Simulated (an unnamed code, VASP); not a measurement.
Sn: VASP beside the unnamed code

INCAR

```
PREC     = Accurate       # precision mode
ENCUT    = 520            # plane-wave cutoff, eV
EDIFF    = 1E-7           # SCF threshold, eV
ISMEAR   = -1             # smearing method
SIGMA    = 0.05           # smearing width, eV
LREAL    = False          # projectors in reciprocal space
LASPH    = True           # aspherical terms in the spheres
NELM     = 100            # most SCF steps
ALGO     = Normal         # electronic algorithm
ISIF     = 2              # what is computed and relaxed
LWAVE    = False          # write WAVECAR
LCHARG   = True           # write CHGCAR
GGA      = PE             # functional
LELF     = True           # ELF
LVHAR    = True         
NBANDS   = 21             # bands
```

Contents of KPOINTS:

```
Automatic mesh
0
Gamma
  15 15 15
```

POSCAR

```
Sn
1.0
   -2.8563261551      2.8563261551      1.5581786438
    2.8563261551     -2.8563261551      1.5581786438
    2.8563261551      2.8563261551     -1.5581786438
Sn
2
Direct
    0.0000000000      0.0000000000      0.0000000000
    0.7500000000      0.2500000000      0.5000000000
```

Input for the unnamed code:

```yaml
crystal:
  lattice:
    - [-2.8563261551, 2.8563261551, 1.5581786438]
    - [2.8563261551, -2.8563261551, 1.5581786438]
    - [2.8563261551, 2.8563261551, -1.5581786438]
  atoms:
    - { symbol: Sn, position: [0.0, 0.0, 0.0] }
    - { symbol: Sn, position: [0.75, 0.25, 0.5] }
kpoints:
  mp_grid: { grid: [15, 15, 15] }
  band_path:
    path:
      - [0.0, 0.0, 0.0]
      - [0.0, 0.0, 0.5]
      - [-0.5, 0.5, 0.5]
      - [0.0, 0.0, 0.0]
      - [0.3243975974, 0.3243975974, -0.3243975974]
      - [-0.3243975974, 0.6756024026, 0.3243975974]
      - [-0.5, 0.5, 0.5]
      - [0.0, 0.0, 0.5]
      - [0.25, 0.25, 0.25]
    npoints: 5
scf:
  occupations: { method: fermi_dirac, width: 0.05 }
hamiltonian:
  xc: pbe
  pseudopotentials: { kind: all_electron, lapw: { basis_error: 0.0005 } }
output:
  forces: true
  stress: true
  eigenvalues: true
```

Change from the starting cell: volume scaled by 0.94.

Alike in both runs: task single point; functional PBE; k mesh 15 × 15 × 15; occupations fermi-dirac, width 0.05 eV; no spin polarisation.

|  | VASP | unnamed code |
| --- | --- | --- |
| version | VASP 6.6.1 | unnamed code |
| potentials or method | VASP PAW PBE potentials, release 64 (Sn_d), cutoff 520 eV | all-electron LAPW, scalar-relativistic |

|  | VASP | unnamed code | unnamed code less VASP |
| --- | --- | --- | --- |
| pressure (GPa) | 6.9 | 6.9 | +0.05 |
| traceless stress, the component that is largest in VASP (GPa) | -0.80 | -0.80 | 0.000 |

The unnamed code ran all-electron here, and VASP with PAW potentials.

Time and hardware:

|  | VASP | unnamed code |
| --- | --- | --- |
| wall time | not given | 132 s |
| run on | 1 core | 1 thread |
| processor | AMD EPYC 7R13 (Zen 3) | Arm Neoverse N1 |
| launch command | `mpirun -np 1 vasp_std > vasp.out` | `dft run input.yaml --threads 1 --pin off --max-ram 3072MiB --backend cpu --events-out ev --progress --plain --runs-dir out` |

Each time is that of a single run on a host shared with other jobs, which can slow it. A run may also have computed things that aren't shown. The unnamed code was a development build. These times show the scale of the cost.
